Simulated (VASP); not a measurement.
# Ba (Im-3m) in VASP: further runs

Runs on Ba. Level: PBE. Tasks: single point.

Program: VASP 6.6.1. These are calculated values, not measurements. Logs are shortened: lines on timing, memory, paths and dates and some standing lists are left out, and cuts for length are marked.

### Step 1. The cell of the first run

It takes space group Im-3m (No. 229, cubic). Conventional cell: a = 5.175 Å, b = 5.175 Å, c = 5.175 Å, α = 90.00°, β = 90.00°, γ = 90.00°. Within 5.9 Å of Ba (site symmetry m-3m) lie 14 Ba at 4.48 to 5.17 Å.

### Step 2. Single point, PBE (69.29 Å³/atom)

File INCAR:

```
PREC = Accurate
ENCUT = 500
EDIFF = 1E-6
ISMEAR = 0
SIGMA = 0.1
LREAL = False
LASPH = True
NELM = 120
ALGO = Normal
ISIF = 2
LWAVE = False
LCHARG = False
GGA = PE
NBANDS = 11
GGA_COMPAT = False
```

File KPOINTS:

```
Automatic mesh
0
Gamma
  12 12 12
```

File POSCAR:

```
Ba
1.0
   -2.5874101094      2.5874101094      2.5874101094
    2.5874101094     -2.5874101094      2.5874101094
    2.5874101094      2.5874101094     -2.5874101094
Ba
1
Direct
    0.0000000000      0.0000000000      0.0000000000
```

Potentials or basis: VASP PAW PBE potentials, release 64 (Ba_sv).

On the command line:

```
> cat potpaw_PBE.64/Ba_sv/POTCAR > POTCAR
> mpirun -np 1 vasp_std > vasp.out
```

OUTCAR:

```text
PREC = Accurate
   ENCUT = 500
   EDIFF = 1E-6
   ISMEAR = 0
   LREAL = False
   LASPH = True
   NELM = 120
   ISIF = 2
   GGA = PE

 ion  position               nearest neighbor table
   1  0.000  0.000  0.000-

  LATTYP: Found a body centered cubic cell.
 ALAT       =     5.1748202188

  Lattice vectors:

 A1 = (  -2.5874101094,   2.5874101094,   2.5874101094)
 A2 = (   2.5874101094,  -2.5874101094,   2.5874101094)
 A3 = (   2.5874101094,   2.5874101094,  -2.5874101094)

Analysis of symmetry for initial positions (statically):
=====================================================================
 Subroutine PRICEL returns:
 Original cell was already a primitive cell.

 Routine SETGRP: Setting up the symmetry group for a
 body centered cubic supercell.

 Subroutine GETGRP returns: Found 48 space group operations
 (whereof 48 operations were pure point group operations)
 out of a pool of 48 trial point group operations.

The static configuration has the point symmetry O_h .

Analysis of symmetry for dynamics (positions and initial velocities):
=====================================================================
 Subroutine PRICEL returns:
 Original cell was already a primitive cell.

 Routine SETGRP: Setting up the symmetry group for a
 body centered cubic supercell.

 Subroutine GETGRP returns: Found 48 space group operations
 (whereof 48 operations were pure point group operations)
 out of a pool of 48 trial point group operations.

The dynamic configuration has the point symmetry O_h .

 Subroutine INISYM returns: Found 48 space group operations
 (whereof 48 operations are pure point group operations),
 and found     1 'primitive' translations

----------------------------------------------------------------------------------------

                                     Primitive cell

  volume of cell :      69.2876

  direct lattice vectors                    reciprocal lattice vectors
    -2.587410109  2.587410109  2.587410109     0.000000000  0.193243428  0.193243428
     2.587410109 -2.587410109  2.587410109     0.193243428  0.000000000  0.193243428
     2.587410109  2.587410109 -2.587410109     0.193243428  0.193243428  0.000000000

  length of vectors
     4.481525769  4.481525769  4.481525769     0.273287477  0.273287477  0.273287477

  position of ions in fractional coordinates (direct lattice)
     0.000000000  0.000000000  0.000000000

  ion indices of the primitive-cell ions
   primitive index   ion index
                 1           1

----------------------------------------------------------------------------------------

 KPOINTS: Automatic mesh

Automatic generation of k-mesh.
 Grid dimensions read from file:
 generate k-points for:   12   12   12

 Generating k-lattice:

  Cartesian coordinates                     Fractional coordinates (reciprocal lattice)
     0.000000000  0.016103619  0.016103619     0.083333333  0.000000000  0.000000000
     0.016103619  0.000000000  0.016103619     0.000000000  0.083333333  0.000000000
     0.016103619  0.016103619  0.000000000     0.000000000  0.000000000  0.083333333

  Length of vectors
     0.022773956  0.022773956  0.022773956

  Shift w.r.t. Gamma in fractional coordinates (k-lattice)
     0.000000000  0.000000000  0.000000000

 Subroutine IBZKPT returns following result:
 ===========================================

 Found     72 irreducible k-points:

 Following reciprocal coordinates:
            Coordinates               Weight
  0.000000  0.000000  0.000000      1.000000
  0.083333  0.000000  0.000000     12.000000
  0.166667  0.000000  0.000000     12.000000
  0.250000  0.000000  0.000000     12.000000
  0.333333  0.000000  0.000000     12.000000
  0.416667  0.000000  0.000000     12.000000
[... 16 lines left out ...]
  0.333333  0.083333  0.083333     24.000000
  0.416667  0.083333  0.083333     12.000000
 [... further k-points ...]
   k-points           NKPTS =     72   k-points in BZ     NKDIM =     72   number of bands    NBANDS=     11
   number of dos      NEDOS =    301   number of ions     NIONS =      1
   total plane-waves  NPLWV =  46656
   dimension x,y,z NGX =    36 NGY =   36 NGZ =   36
   dimension x,y,z NGXF=    72 NGYF=   72 NGZF=   72
   ions per type =               1
   NGX,Y,Z   is equivalent  to a cutoff of  13.35, 13.35, 13.35 a.u.
   NGXF,Y,Z  is equivalent  to a cutoff of  26.71, 26.71, 26.71 a.u.
 SYSTEM =  unknown system
   PREC   = accura    normal or accurate (medium, high low for compatibility)
   ISTART =      0    job   : 0-new  1-cont  2-samecut
   ICHARG =      2    charge: 1-file 2-atom 10-const
   ISPIN  =      1    spin polarized calculation?
   LNONCOLLINEAR =      F non collinear calculations
   LSORBIT =      F    spin-orbit coupling
   LASPH  =      T    aspherical Exc in radial PAW
   ENCUT  =  500.0 eV  36.75 Ry    6.06 a.u.   8.17  8.17  8.17*2*pi/ulx,y,z
   NELM   =    120;   NELMIN=  2; NELMDL= -5     # of ELM steps
   EDIFF  = 0.1E-05   stopping-criterion for ELM
   LREAL  =      F    real-space projection
   EDIFFG = 0.1E-04   stopping-criterion for IOM
   NSW    =      0    number of steps for IOM
   IBRION =     -1    ionic relax: 0-MD 1-quasi-New 2-CG
   NFREE  =      0    steps in history (QN), initial steepest desc. (CG)
   ISIF   =      2    stress and relaxation
   ISYM   =      2    0-nonsym 1-usesym 2-fastsym
   POTIM  = 0.5000    time-step for ionic-motion
   TEBEG  =    0.0;   TEEND  =   0.0 temperature during run
   PSTRESS=    0.0 pullay stress
   NELECT =      10.0000    total number of electrons
   NUPDOWN=      -1.0000    fix difference up-down
   EMIN   =  10.00;   EMAX   =-10.00  energy-range for DOS
   EFERMI =   0.00;   METHOD = LEGACY
   ISMEAR =     0;   SIGMA  =   0.10  broadening in eV -4-tet -1-fermi 0-gaus
   EFERMI_NEDOS =   21; number of points for ismear=-14 and -15
   IALGO  =     38    algorithm
   IMIX   =      4    mixing-type and parameters
     AMIX     =   0.40;   BMIX     =  1.00
     AMIX_MAG =   1.60;   BMIX_MAG =  1.00
  volume/ion in A,a.u.               =      69.29       467.58
  Fermi-wavevector in a.u.,A,eV,Ry     =   0.858729  1.622763 10.033152  0.737416
  Thomas-Fermi vector in A             =   1.975978
   LORBIT       =      0    0 simple, 1 ext, 2 COOP (PROOUT), +10 PAW based schemes
   GGA     = PE    functional components
   LHFCALC =     F    Hartree Fock is set to
   AEXX    =    0.0000 exact exchange contribution
   IVDW    =     0    specifies the selected vdW correction
   LEPSILON=     F    determine dielectric tensor
   LRPA    =     F    only Hartree local field effects (RPA)
 non-spin polarized calculation
 Gauss-broadening in eV      SIGMA  =   0.10
  energy-cutoff  :      500.00
  volume of cell :       69.29
 maximum number of plane-waves:      1830
 NGX is ok and might be reduce to    36

 number of electron      10.0000000 magnetization

 Free energy of the ion-electron system (eV)
  ---------------------------------------------------
  ext. energy  EPLUGINS =         0.00000000
  ---------------------------------------------------
  free energy    TOTEN  =        -1.89878692 eV

  energy without entropy =       -1.89279934  energy(sigma->0) =       -1.89579313

 E-fermi :   1.3420     XC(G=0):  -7.1130

 val. band max:        1.2867922254   @ k =  -0.4167  -0.4167   0.2500
 cond. band min:       1.3556830048   @ k =  -0.4167   0.5000   0.2500
 fundamental gap:      0.0688907794
 Fermi energy:         1.3419799419

 k-point     1 :       0.0000    0.0000    0.0000
  band No.  band energies     occupation
      1     -27.7115      2.00000
      2     -12.7050      2.00000
      3     -12.7050      2.00000
      4     -12.7050      2.00000
      5      -1.3503      2.00000
      6       3.0650      0.00000
      7       3.0650      0.00000
      8       3.0650      0.00000
      9       4.3448      0.00000
     10       4.3448      0.00000
     11       8.0048      0.00000

 k-point     2 :       0.0833    0.0000    0.0000
  band No.  band energies     occupation
      1     -27.7096      2.00000
      2     -12.7288      2.00000
      3     -12.7125      2.00000
      4     -12.7051      2.00000
      5      -1.2337      2.00000
      6       2.9703      0.00000
      7       3.0137      0.00000
      8       3.1831      0.00000
      9       4.1955      0.00000
     10       4.3390      0.00000
     11       8.1336      0.00000

 k-point     3 :       0.1667    0.0000    0.0000
  band No.  band energies     occupation
      1     -27.7045      2.00000
      2     -12.7928      2.00000
      3     -12.7330      2.00000
      4     -12.7053      2.00000
      5      -0.9033      2.00000
      6       2.7394      0.00000
      7       2.7883      0.00000
      8       3.5316      0.00000
      9       4.0468      0.00000
     10       4.3445      0.00000
     11       8.3720      0.00000

 k-point     4 :       0.2500    0.0000    0.0000
  band No.  band energies     occupation
      1     -27.6974      2.00000
      2     -12.8779      2.00000
      3     -12.7606      2.00000
      4     -12.7057      2.00000
      5      -0.4227      2.00000
      6       2.4403      0.00000
      7       2.4719      0.00000
      8       4.0922      0.00000
      9       4.1175      0.00000
     10       4.4037      0.00000
     11       8.1823      0.00000
[... 239 lines left out ...]
 k-point    22 :       0.2500    0.0833    0.0833
  band No.  band energies     occupation
      1     -27.6891      2.00000
      2     -12.9629      2.00000
      3     -12.7893      2.00000
      4     -12.7263      2.00000
      5       0.2918      2.00000
      6       2.0669      0.00000
      7       2.1096      0.00000
      8       4.3546      0.00000
      9       4.6092      0.00000
     10       5.1894      0.00000
     11       7.6837      0.00000

 k-point    23 :       0.3333    0.0833    0.0833
  band No.  band energies     occupation
      1     -27.6845      2.00000
      2     -13.0036      2.00000
      3     -12.8184      2.00000
      4     -12.7279      2.00000
      5       0.6514      2.00000
      6       1.9870      0.00000
      7       2.0974      0.00000
      8       4.4180      0.00000
      9       4.7637      0.00000
     10       5.8728      0.00000
     11       6.8308      0.00000

 k-point    24 :       0.4167    0.0833    0.0833
  band No.  band energies     occupation
      1     -27.6829      2.00000
      2     -13.0180      2.00000
      3     -12.8294      2.00000
      4     -12.7284      2.00000
      5       0.7525      2.00000
      6       1.9457      0.00000
      7       2.2043      0.00000
      8       4.3926      0.00000
      9       4.8354      0.00000
     10       6.3270      0.00000
     11       6.3925      0.00000

 [... further k-points ...]
[... 5 lines left out ...]
  --------------------------------------------------------------------------------------
  -------------------------------------------------------------------------------------
  Total       -0.2835611     -0.2835611     -0.2835611     -0.0000000      0.0000000      0.0000000
  in kB       -6.5569443     -6.5569443     -6.5569443     -0.0000000      0.0000000      0.0000000
  external PRESSURE =      -6.5569443 kB  Pullay stress =       0.0000000 kB

 VOLUME and BASIS-vectors are now :
 -----------------------------------------------------------------------------
  energy-cutoff  :      500.00
  volume of cell :       69.29
      direct lattice vectors                 reciprocal lattice vectors
    -2.587410109  2.587410109  2.587410109     0.000000000  0.193243428  0.193243428
     2.587410109 -2.587410109  2.587410109     0.193243428  0.000000000  0.193243428
     2.587410109  2.587410109 -2.587410109     0.193243428  0.193243428  0.000000000

 POSITION                                       TOTAL-FORCE (eV/Angst)
 -----------------------------------------------------------------------------------
      0.00000      0.00000      0.00000         0.000000      0.000000      0.000000
 -----------------------------------------------------------------------------------
    total drift:                               -0.000000      0.000000      0.000000

  FREE ENERGIE OF THE ION-ELECTRON SYSTEM (eV)
  ---------------------------------------------------
  free  energy   TOTEN  =        -1.8987869246 eV

  energy  without entropy=       -1.8927993382  energy(sigma->0) =       -1.89579313
```

It took 35 s on 1 thread of Intel Xeon 8481C, shared host; peak memory 0.23 GiB.

Results:

```
Free energy            : -1.8988 eV
Pressure               : -0.7 GPa
Band gap on the k mesh : zero (bands 5 and 6 overlap by 0.87 eV)
```

Levels at points of the mesh, in eV from the Fermi level:
| k point | band 2 | band 3 | band 4 | band 5 | band 6 | band 7 | band 8 | band 9 |
| --- | --- | --- | --- | --- | --- | --- | --- | --- |
| (0.00, 0.00, 0.00) | -14.05 | -14.05 | -14.05 | -2.69 | 1.72 | 1.72 | 1.72 | 3.00 |
| (0.50, 0.00, 0.00) | -14.38 | -14.16 | -14.05 | -0.83 | 0.70 | 0.99 | 2.94 | 3.47 |
| (0.50, 0.50, 0.50) | -14.28 | -14.28 | -14.28 | -0.42 | -0.42 | 3.92 | 3.92 | 3.92 |

Caveat: spin-orbit coupling is left out, which moves the levels of the heavy elements.

### Step 3. Single point, PBE (61.10 Å³/atom)

This run uses another cell than the first one, of 61.10 Å³/atom.

File INCAR:

```
PREC = Accurate ; ENCUT = 500
EDIFF = 1E-6 ; ISMEAR = 0
SIGMA = 0.1 ; LREAL = False
LASPH = True ; NELM = 120
ALGO = Normal ; ISIF = 2
LWAVE = False ; LCHARG = False
GGA = PE ; NBANDS = 11
GGA_COMPAT = False
```

KPOINTS is that of step 2.

File POSCAR:

```
Ba
1.0
   -2.4811800871      2.4811800871      2.4811800871
    2.4811800871     -2.4811800871      2.4811800871
    2.4811800871      2.4811800871     -2.4811800871
Ba
1
Direct
    0.0000000000      0.0000000000      0.0000000000
```

Potentials or basis: VASP PAW PBE potentials, release 64 (Ba_sv).

On the command line:

```
> cat potpaw_PBE.64/Ba_sv/POTCAR > POTCAR
> mpirun -np 1 vasp_std > vasp.out
```

Wall time 24 s (1 thread of Intel Xeon 8481C, shared host); peak memory 0.2 GiB.

Results (log left out):

```yaml
Free_energy: -1.9080 eV
Pressure: 0.4 GPa
Band_gap_on_the_k_mesh: zero (bands 5 and 6 overlap by 1.14 eV)
```

Levels at points of the mesh, in eV from the Fermi level:
| k point | band 1 | band 2 | band 3 | band 4 | band 5 | band 6 | band 7 | band 8 | band 9 | band 10 |
| --- | --- | --- | --- | --- | --- | --- | --- | --- | --- | --- |
| (0.00, 0.00, 0.00) | -28.83 | -13.76 | -13.76 | -13.76 | -2.76 | 1.87 | 1.87 | 1.87 | 3.31 | 3.31 |
| (0.50, 0.00, 0.00) | -28.78 | -14.27 | -13.92 | -13.77 | -0.91 | 0.69 | 1.35 | 3.29 | 3.89 | 5.39 |
| (0.50, 0.50, 0.50) | -28.75 | -14.11 | -14.11 | -14.11 | -0.59 | -0.59 | 4.51 | 4.51 | 4.51 | 4.87 |

Caveat: spin-orbit coupling is left out, which moves the levels of the heavy elements.

### Step 4. Single point, PBE (57.32 Å³/atom)

This run uses another cell than the first one, of 57.32 Å³/atom.

File INCAR:

```
PREC     = Accurate       # precision mode
ENCUT    = 500            # plane-wave cutoff, eV
EDIFF    = 1E-6           # SCF threshold, eV
ISMEAR   = 0              # smearing method
SIGMA    = 0.1            # smearing width, eV
LREAL    = F              # projectors in reciprocal space
LASPH    = T              # aspherical terms in the spheres
NELM     = 120            # most SCF steps
ALGO     = Normal         # electronic algorithm
ISIF     = 2              # what is computed and relaxed
LWAVE    = F              # write WAVECAR
LCHARG   = T              # write CHGCAR
GGA      = PE             # functional
LELF     = T              # ELF
LVHAR    = T            
NBANDS   = 11             # bands
GGA_COMPAT= F
```

KPOINTS is that of step 3.

File POSCAR:

```
Ba
1.0
   -2.4289291096      2.4289291096      2.4289291096
    2.4289291096     -2.4289291096      2.4289291096
    2.4289291096      2.4289291096     -2.4289291096
Ba
1
Direct
    0.0000000000      0.0000000000      0.0000000000
```

On the command line:

```
> cat potpaw_PBE.64/Ba_sv/POTCAR > POTCAR
> mpirun -np 1 vasp_std > vasp.out
```

Wall time 16 s (1 thread of Intel Xeon 8481C, shared host); peak memory 0.19 GiB.

The run converged. Its results:

```
Free energy            : -1.8916 eV
Pressure               : 1.1 GPa
Band gap on the k mesh : zero (bands 5 and 6 overlap by 1.30 eV)
```

Levels at points of the mesh, in eV from the Fermi level:
```csv
k point,band 2,band 3,band 4,band 5,band 6,band 7,band 8,band 9
"(0.00, 0.00, 0.00)",-13.62,-13.62,-13.62,-2.79,1.94,1.94,1.94,3.47
"(0.50, 0.00, 0.00)",-14.24,-13.81,-13.62,-0.95,0.68,1.56,3.48,4.11
"(0.50, 0.50, 0.50)",-14.04,-14.04,-14.04,-0.69,-0.69,4.85,4.85,4.85
```

Caveat: spin-orbit coupling is left out, which moves the levels of the heavy elements.

(Part 1 of 2 ends here.)

The gap in the log of VASP goes by the Fermi energy; the results here count the filled bands.